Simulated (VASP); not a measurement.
# Sn3As (Pm-3m) in VASP: notebook

The runs below take Sn3As through relaxation of cell and atoms, single point, with PBE.

Program: VASP 6.6.1. These are calculated values, not measurements. Logs are shortened: lines on timing, memory, paths and dates and some standing lists are left out, and cuts for length are marked.

### 1 The cell of the first run

Symmetry: Pm-3m, No. 221, cubic system. Conventional cell: a = 4.676 Å, b = 4.676 Å, c = 4.676 Å, α = 90.00°, β = 90.00°, γ = 90.00°. Sn (site symmetry 4/mmm) has 8 Sn at 3.31 Å and 4 As at 3.31 Å within 4.3 Å. Within 4.3 Å of As (site symmetry m-3m) lie 12 Sn at 3.31 Å.

The cell was generated, and may not be a known phase.

### 2 Relaxation of cell and atoms, PBE

INCAR

```
PREC = Accurate
ENCUT = 600
EDIFF = 1E-6
ISMEAR = 0
SIGMA = 0.1
LREAL = False
LASPH = True
NELM = 60
ALGO = Fast
ISIF = 3
LWAVE = False
LCHARG = False
GGA = PE
IBRION = 2
NSW = 100
EDIFFG = -0.01
```

KPOINTS

```
regular mesh
0
Gamma
  10 10 10
```

POSCAR

```
Sn3As
1.0
    4.6763347837      0.0000000000      0.0000000000
    0.0000000000      4.6763347837      0.0000000000
    0.0000000000      0.0000000000      4.6763347837
Sn As
3 1
Direct
    0.5000000000      0.0000000000      0.5000000000
    0.0000000000      0.5000000000      0.5000000000
    0.5000000000      0.5000000000      0.0000000000
    0.0000000000      0.0000000000      0.0000000000
```

Potentials or basis: VASP PAW PBE potentials, release 64 (Sn_d, As).

Launch:

```
> cat potpaw_PBE.64/Sn_d/POTCAR potpaw_PBE.64/As/POTCAR > POTCAR
> mpirun -np 1 vasp_std > vasp.out
```

OUTCAR:

```text
PREC = Accurate
   ENCUT = 600
   EDIFF = 1E-6
   ISMEAR = 0
   LREAL = False
   LASPH = True
   NELM = 60
   ISIF = 3
   GGA = PE
   IBRION = 2
   NSW = 100
   EDIFFG = -0.01

 ion  position               nearest neighbor table
   1  0.500  0.000  0.500-   2 3.31   3 3.31   4 3.31   3 3.31   4 3.31   2 3.31   3 3.31   3 3.31
                             2 3.31   4 3.31   4 3.31   2 3.31
   2  0.000  0.500  0.500-   1 3.31   3 3.31   4 3.31   3 3.31   4 3.31   1 3.31   4 3.31   4 3.31
                             1 3.31   3 3.31   3 3.31   1 3.31
   3  0.500  0.500  0.000-   1 3.31   2 3.31   4 3.31   1 3.31   2 3.31   1 3.31   4 3.31   1 3.31
                             2 3.31   4 3.31   2 3.31   4 3.31
   4  0.000  0.000  0.000-   1 3.31   2 3.31   3 3.31   1 3.31   2 3.31   2 3.31   3 3.31   2 3.31
                             1 3.31   3 3.31   1 3.31   3 3.31

  LATTYP: Found a simple cubic cell.
 ALAT       =     4.6763347837

  Lattice vectors:

 A1 = (   4.6763347837,   0.0000000000,   0.0000000000)
 A2 = (   0.0000000000,   4.6763347837,   0.0000000000)
 A3 = (   0.0000000000,   0.0000000000,   4.6763347837)

Analysis of symmetry for initial positions (statically):
=====================================================================
 Subroutine PRICEL returns:
 Original cell was already a primitive cell.

 Routine SETGRP: Setting up the symmetry group for a
 simple cubic supercell.

 Subroutine GETGRP returns: Found 48 space group operations
 (whereof 48 operations were pure point group operations)
 out of a pool of 48 trial point group operations.

The static configuration has the point symmetry O_h .

Analysis of symmetry for dynamics (positions and initial velocities):
=====================================================================
 Subroutine PRICEL returns:
 Original cell was already a primitive cell.

 Routine SETGRP: Setting up the symmetry group for a
 simple cubic supercell.

 Subroutine GETGRP returns: Found 48 space group operations
 (whereof 48 operations were pure point group operations)
 out of a pool of 48 trial point group operations.

The dynamic configuration has the point symmetry O_h .

 Subroutine INISYM returns: Found 48 space group operations
 (whereof 48 operations are pure point group operations),
 and found     1 'primitive' translations

----------------------------------------------------------------------------------------

                                     Primitive cell

  volume of cell :     102.2626

  direct lattice vectors                    reciprocal lattice vectors
     4.676334784  0.000000000  0.000000000     0.213842688  0.000000000  0.000000000
     0.000000000  4.676334784  0.000000000     0.000000000  0.213842688  0.000000000
     0.000000000  0.000000000  4.676334784     0.000000000  0.000000000  0.213842688

  length of vectors
     4.676334784  4.676334784  4.676334784     0.213842688  0.213842688  0.213842688

  position of ions in fractional coordinates (direct lattice)
     0.500000000  0.000000000  0.500000000
     0.000000000  0.500000000  0.500000000
     0.500000000  0.500000000  0.000000000
     0.000000000  0.000000000  0.000000000

  ion indices of the primitive-cell ions
   primitive index   ion index
                 1           1
                 2           2
                 3           3
                 4           4

----------------------------------------------------------------------------------------

 KPOINTS: regular mesh

Automatic generation of k-mesh.
 Grid dimensions read from file:
 generate k-points for:   10   10   10

 Generating k-lattice:

  Cartesian coordinates                     Fractional coordinates (reciprocal lattice)
     0.021384269  0.000000000  0.000000000     0.100000000  0.000000000  0.000000000
     0.000000000  0.021384269  0.000000000     0.000000000  0.100000000  0.000000000
     0.000000000  0.000000000  0.021384269     0.000000000  0.000000000  0.100000000

  Length of vectors
     0.021384269  0.021384269  0.021384269

  Shift w.r.t. Gamma in fractional coordinates (k-lattice)
     0.000000000  0.000000000  0.000000000

 Subroutine IBZKPT returns following result:
 ===========================================

 Found     56 irreducible k-points:

 Following reciprocal coordinates:
            Coordinates               Weight
  0.000000  0.000000  0.000000      1.000000
  0.100000  0.000000  0.000000      6.000000
  0.200000  0.000000  0.000000      6.000000
  0.300000  0.000000  0.000000      6.000000
  0.400000  0.000000  0.000000      6.000000
  0.500000  0.000000  0.000000      3.000000
[... 16 lines left out ...]
  0.200000  0.100000  0.100000     24.000000
  0.300000  0.100000  0.100000     24.000000
 [... further k-points ...]
   k-points           NKPTS =     56   k-points in BZ     NKDIM =     56   number of bands    NBANDS=     28
   number of dos      NEDOS =    301   number of ions     NIONS =      4
   total plane-waves  NPLWV =  64000
   dimension x,y,z NGX =    40 NGY =   40 NGZ =   40
   dimension x,y,z NGXF=    80 NGYF=   80 NGZF=   80
   ions per type =               3   1
   NGX,Y,Z   is equivalent  to a cutoff of  14.22, 14.22, 14.22 a.u.
   NGXF,Y,Z  is equivalent  to a cutoff of  28.44, 28.44, 28.44 a.u.
 SYSTEM =  unknown system
   PREC   = accura    normal or accurate (medium, high low for compatibility)
   ISTART =      0    job   : 0-new  1-cont  2-samecut
   ICHARG =      2    charge: 1-file 2-atom 10-const
   ISPIN  =      1    spin polarized calculation?
   LNONCOLLINEAR =      F non collinear calculations
   LSORBIT =      F    spin-orbit coupling
   LASPH  =      T    aspherical Exc in radial PAW
   ENCUT  =  600.0 eV  44.10 Ry    6.64 a.u.   9.34  9.34  9.34*2*pi/ulx,y,z
   NELM   =     60;   NELMIN=  2; NELMDL= -5     # of ELM steps
   EDIFF  = 0.1E-05   stopping-criterion for ELM
   LREAL  =      F    real-space projection
   EDIFFG = -.1E-01   stopping-criterion for IOM
   NSW    =    100    number of steps for IOM
   IBRION =      2    ionic relax: 0-MD 1-quasi-New 2-CG
   NFREE  =      1    steps in history (QN), initial steepest desc. (CG)
   ISIF   =      3    stress and relaxation
   ISYM   =      2    0-nonsym 1-usesym 2-fastsym
   POTIM  = 0.5000    time-step for ionic-motion
   TEBEG  =    0.0;   TEEND  =   0.0 temperature during run
   PSTRESS=    0.0 pullay stress
   NELECT =      47.0000    total number of electrons
   NUPDOWN=      -1.0000    fix difference up-down
   EMIN   =  10.00;   EMAX   =-10.00  energy-range for DOS
   EFERMI =   0.00;   METHOD = LEGACY
   ISMEAR =     0;   SIGMA  =   0.10  broadening in eV -4-tet -1-fermi 0-gaus
   EFERMI_NEDOS =   21; number of points for ismear=-14 and -15
   IALGO  =     68    algorithm
   IMIX   =      4    mixing-type and parameters
     AMIX     =   0.40;   BMIX     =  1.00
     AMIX_MAG =   1.60;   BMIX_MAG =  1.00
  volume/ion in A,a.u.               =      25.57       172.53
  Fermi-wavevector in a.u.,A,eV,Ry     =   1.263383  2.387449 21.716773  1.596138
  Thomas-Fermi vector in A             =   2.396743
   LORBIT       =      0    0 simple, 1 ext, 2 COOP (PROOUT), +10 PAW based schemes
   GGA     = PE    functional components
   LHFCALC =     F    Hartree Fock is set to
   AEXX    =    0.0000 exact exchange contribution
   IVDW    =     0    specifies the selected vdW correction
   LEPSILON=     F    determine dielectric tensor
   LRPA    =     F    only Hartree local field effects (RPA)
 conjugate gradient relaxation of ions
 non-spin polarized calculation
 RMM-DIIS sequential band-by-band and
 Gauss-broadening in eV      SIGMA  =   0.10
  energy-cutoff  :      600.00
  volume of cell :      102.26
 maximum number of plane-waves:      3448
 NGX is ok and might be reduce to    40

--------------------------------------- Ionic step        1  -------------------------------------------

 number of electron      46.9999989 magnetization

 Free energy of the ion-electron system (eV)
  ---------------------------------------------------
  ext. energy  EPLUGINS =         0.00000000
  ---------------------------------------------------
  free energy    TOTEN  =       -15.64973720 eV

  energy without entropy =      -15.64024163  energy(sigma->0) =      -15.64498942

------------------------ aborting loop because EDIFF is reached ----------------------------------------

  FORCE on cell =-STRESS in cart. coord.  units (eV):
  Direction    XX          YY          ZZ          XY          YZ          ZX
  --------------------------------------------------------------------------------------
  -------------------------------------------------------------------------------------
  Total        0.4014994      0.4014994      0.4014994     -0.0000000     -0.0000000      0.0000000
  in kB        6.2904066      6.2904066      6.2904066     -0.0000000     -0.0000000      0.0000000
  external PRESSURE =       6.2904066 kB  Pullay stress =       0.0000000 kB
[... 61 lines left out ...]
  energy  without entropy=      -15.6419853831  energy(sigma->0) =      -15.64694567

--------------------------------------- Ionic step        3  -------------------------------------------

 number of electron      47.0000001 magnetization

 Free energy of the ion-electron system (eV)
  ---------------------------------------------------
  ext. energy  EPLUGINS =         0.00000000
  ---------------------------------------------------
  free energy    TOTEN  =       -15.65205087 eV

  energy without entropy =      -15.64222562  energy(sigma->0) =      -15.64713825

 E-fermi :   7.5230     XC(G=0): -10.3094

 val. band max:        7.5168655992   @ k =   0.3000   0.0000   0.0000
 cond. band min:       7.5627269494   @ k =   0.4000   0.0000   0.0000
 fundamental gap:      0.0458613502
 Fermi energy:         7.5229507853

 k-point     1 :       0.0000    0.0000    0.0000
  band No.  band energies     occupation
      1     -14.2449      2.00000
      2     -14.2449      2.00000
      3     -14.2449      2.00000
      4     -14.2085      2.00000
      5     -14.1797      2.00000
      6     -14.1797      2.00000
[... 733 lines left out ...]
     27       9.0375      0.00000
     28      10.0898      0.00000

 [... further k-points ...]

------------------------ aborting loop because EDIFF is reached ----------------------------------------

  FORCE on cell =-STRESS in cart. coord.  units (eV):
  Direction    XX          YY          ZZ          XY          YZ          ZX
  --------------------------------------------------------------------------------------
  -------------------------------------------------------------------------------------
  Total        0.0001563      0.0001563      0.0001563     -0.0000000      0.0000000     -0.0000000
  in kB        0.0024212      0.0024212      0.0024212     -0.0000000      0.0000000     -0.0000000
  external PRESSURE =       0.0024212 kB  Pullay stress =       0.0000000 kB
[... 19 lines left out ...]
  FREE ENERGIE OF THE ION-ELECTRON SYSTEM (eV)
  ---------------------------------------------------
  free  energy   TOTEN  =       -15.6520508720 eV

  energy  without entropy=      -15.6422256243  energy(sigma->0) =      -15.64713825

 reached required accuracy - stopping structural energy minimisation
```

It took 11 min on 1 thread of Intel Xeon 8259CL, shared host; peak memory 0.36 GiB.

Results:

```yaml
Free_energy: -15.6521 eV
Relaxed_volume: 25.86 Å³/atom
Relaxed_cell: a = 4.694 Å, b = 4.694 Å, c = 4.694 Å, α = 90.00°, β = 90.00°, γ = 90.00°
Space_group_after_relaxing_to_0.1_Å: Pm-3m (No. 221)
Energy_gained_by_relaxing: 0.6 meV/atom
Ionic_steps: 3
Pressure_after_relaxing: 0.0 GPa
Band_gap_on_the_k_mesh: zero (an odd number of electrons rules out a gap without spin polarisation)
```

Step by step:
```tsv
step	energy change (eV)	largest force (eV/Å)	pressure (GPa)	volume (Å³)
1	0.0000	0.0000	0.63	102.26
2	-0.0022	0.0000	-0.16	103.76
3	-0.0023	0.0000	0.00	103.45
```

Final structure:
```xyz
4
Lattice="4.6944 0.0000 0.0000 0.0000 4.6944 0.0000 0.0000 0.0000 4.6944" Properties=species:S:1:pos:R:3 pbc="T T T"
Sn    2.3472    0.0000    2.3472
Sn    0.0000    2.3472    2.3472
Sn    2.3472    2.3472    0.0000
As    0.0000    0.0000    0.0000
```

Levels at points of the mesh, in eV from the Fermi level:
```
           k point  band 19  band 20  band 21  band 22  band 23  band 24  band 25  band 26  band 27  band 28
(0.00, 0.00, 0.00)    -4.79    -3.99    -3.99    -3.99     0.85     0.85     0.85     2.38     2.38     2.38
(0.50, 0.00, 0.00)    -4.36    -2.47    -2.47    -1.83    -1.83    -0.99    -0.13     2.46     2.67     2.93
(0.50, 0.50, 0.00)    -7.87    -1.93    -1.38    -1.19    -1.19    -0.61     0.07     0.11     0.11     4.09
(0.50, 0.50, 0.50)    -6.84    -4.97    -4.97    -4.97    -4.89     3.47     3.47     3.47     6.09     6.10
```

Caveat: spin-orbit coupling is left out, which moves the levels of the heavy elements.

### 3 Single point, PBE

This run uses another cell than the first one, of 25.87 Å³/atom.

INCAR

```
SYSTEM = Sn3As
ALGO = Normal ; EDIFF = 1E-6
ENCUT = 500 ; GGA = PE
GGA_COMPAT = .FALSE. ; ISIF = 2
ISMEAR = 0 ; LASPH = .TRUE.
LCHARG = .FALSE. ; LREAL = .FALSE.
LWAVE = .FALSE. ; NBANDS = 32
NELM = 120 ; PREC = Accurate
SIGMA = 0.1
```

KPOINTS

```
Automatic mesh
0
Gamma
  10 10 10
  0.5 0.5 0.5
```

POSCAR

```
Sn3As
1.0
    4.6945595086      0.0000000000      0.0000000000
    0.0000000000      4.6945595086      0.0000000000
    0.0000000000      0.0000000000      4.6945595086
Sn As
3 1
Direct
    0.5000000000      0.0000000000      0.5000000000
    0.0000000000      0.5000000000      0.5000000000
    0.5000000000      0.5000000000      0.0000000000
    0.0000000000      0.0000000000      0.0000000000
```

Potentials or basis: VASP PAW PBE potentials, release 64 (Sn_d, As).

Launch:

```
> cat potpaw_PBE.64/Sn_d/POTCAR potpaw_PBE.64/As/POTCAR > POTCAR
> mpirun -np 1 vasp_std > vasp.out
```

Run time: 65 s. Hardware: 1 thread of Intel Xeon 8481C, shared host; peak memory 0.26 GiB.

It converged, with:

```yaml
Free_energy: -15.6442 eV
Pressure: 0.1 GPa
Band_gap_on_the_k_mesh: zero (an odd number of electrons rules out a gap without spin polarisation)
```

Levels at points of the mesh, in eV from the Fermi level:
| k point | band 21 | band 22 | band 23 | band 24 | band 25 | band 26 |
| --- | --- | --- | --- | --- | --- | --- |
| (0.05, 0.05, 0.05) | -3.52 | -3.52 | 0.58 | 0.86 | 0.86 | 2.13 |

Caveat: spin-orbit coupling is left out, which moves the levels of the heavy elements.

The gap in the log of VASP goes by the Fermi energy; the results here count the filled bands.